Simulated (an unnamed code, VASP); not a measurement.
InP in VASP and in the unnamed code

File INCAR:

```
SYSTEM = InP
ALGO = Normal ; EDIFF = 1E-6
ENCUT = 520 ; GGA = PE
ISIF = 2 ; ISMEAR = -1
LASPH = .True. ; LCHARG = .False.
LREAL = .False. ; LWAVE = .False.
NBANDS = 36 ; NELM = 100
PREC = Accurate ; SIGMA = 0.02
```

KPOINTS

```
k-points
0
Gamma
  6 5 1
  0 0 0
```

The input POSCAR:

```
InP
1.0
    4.2139839818      0.0000000000      0.0000000000
    0.0000000000      5.9594732987      0.0000000000
    0.0000000000      0.0000000000     20.2140000000
In P
3 3
Direct
    0.2500000000      0.0903721929      0.4129478835
    0.7500000000      0.6663408171      0.5000060167
    0.2500000000      0.0903835182      0.5870511016
    0.7500000000      0.8721498653      0.3847462148
    0.2500000000      0.4085902605      0.4999979882
    0.7500000000      0.8721633461      0.6152507953
```

Input for the unnamed code:

```yaml
crystal:
  lattice:
    - [4.2139839818, 0.0, 0.0]
    - [0.0, 5.9594732987, 0.0]
    - [0.0, 0.0, 20.214]
  atoms:
    - { symbol: In, position: [0.25, 0.0903721929, 0.4129478835] }
    - { symbol: P, position: [0.75, 0.8721498653, 0.3847462148] }
    - { symbol: In, position: [0.75, 0.6663408171, 0.5000060167] }
    - { symbol: P, position: [0.25, 0.4085902605, 0.4999979882] }
    - { symbol: In, position: [0.25, 0.0903835182, 0.5870511016] }
    - { symbol: P, position: [0.75, 0.8721633461, 0.6152507953] }
kpoints:
  mp_grid: { grid: [6, 5, 1] }
scf:
  occupations: { method: fermi_dirac, width: 0.02 }
hamiltonian:
  xc: pbe
  pseudopotentials: { kind: paw }
output:
  forces: true
  stress: true
  eigenvalues: true
  core_levels:
    shells: { In: ["3d"] }
    counted_from: conduction_bottom
    add_spin: false
```

Alike in both runs: task single point; functional PBE; k mesh 6 × 5 × 1; occupations fermi-dirac, width 0.02 eV; no spin polarisation.

|  | VASP | unnamed code |
| --- | --- | --- |
| version | VASP 6.6.1 | unnamed code |
| potentials or method | VASP PAW PBE potentials, release 64 (In_d, P) | PAW with the unnamed code's default frozen-core files, scalar-relativistic |
| plane-wave cutoff (eV) | 520 | 420 |
| valence electrons in the cell | 54 | 54 |

The unnamed code gave:

| Item | Value |
| --- | --- |
| gap on the k mesh at the Fermi level (eV) | 0.74 |
| rms of the force components (eV/Å) | 0.003 |

What did VASP give for the same quantities?

gap on the k mesh at the Fermi level (eV): 0.74; rms of the force components (eV/Å): 0.005.

With one functional, cell and mesh, what is left measures potentials, basis and numerics. The unnamed code's warnings: structure snapped to symmetry.

Cost of the runs:

- unnamed code: 27 s of wall time on 2 threads of an Intel Xeon Platinum 8488C (Sapphire Rapids), started by `dft run input.yaml --threads 2 --pin off --max-ram 4096MiB --backend cpu --events-out ev --progress --plain --runs-dir out`.

Each time is that of a single run on a shared host, so it is rough. A time includes anything else that the run computed. The unnamed code was a development build.
